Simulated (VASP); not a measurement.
Set up this calculation in VASP 6.6.1, as the native input.

- Task: single point
- Functional: PBE
- Potentials or basis: VASP PAW PBE potentials, release 64 (Ti_sv, C)
- Cutoff: 520 eV
- k mesh: 9 × 7 × 1
- Occupations: gaussian, width 0.1 eV
- Spin: no spin polarisation
- Dipole correction: yes
- Further INCAR settings: ALGO = Normal; EDIFF = 1e-06; NBANDS = 34

The structure of Ti4C lies in POSCAR:

```
Ti4C
1.0
    2.9076478547      0.0000000000      0.0000000000
    0.0000000000      4.1120350307      0.0000000000
    0.0000000000      0.0000000000     19.6538060989
Ti C
4 1
Direct
    0.5000000000      0.5000000000      0.2035229197
    0.0000000000      0.0000000000      0.2774945423
    0.5000000000      0.5000000000      0.3439527020
    0.0000000000      0.0000000000      0.4148716059
    0.1666666667      0.4000000000      0.4321307184
```

The input as run:

INCAR

```
PREC = Accurate
ENCUT = 520
EDIFF = 1E-6
ISMEAR = 0
SIGMA = 0.1
LREAL = F
LASPH = T
NELM = 60
ALGO = Normal
ISIF = 2
LWAVE = F
LCHARG = T
LDIPOL = T
IDIPOL = 3
DIPOL = 0.5 0.5 0.334
GGA = PE
LELF = T
LVHAR = T
LVACPOTAV = T
NBANDS = 34
```

KPOINTS

```
regular mesh
0
Gamma
  9 7 1
```

Potentials or basis: VASP PAW PBE potentials, release 64 (Ti_sv, C).

The run is started by

```console
$ cat potpaw_PBE.64/Ti_sv/POTCAR potpaw_PBE.64/C/POTCAR > POTCAR
$ mpirun -np 1 vasp_std > vasp.out
```

It gave:

* Largest force: 4.383 eV/Å
* Band gap on the k mesh: zero (bands 26 and 27 overlap by 0.33 eV)

Run time: 4.5 min on 1 thread of AMD EPYC 9R45 96-Core Processor (Zen 5), on a shared host, peak memory 0.42 GiB.
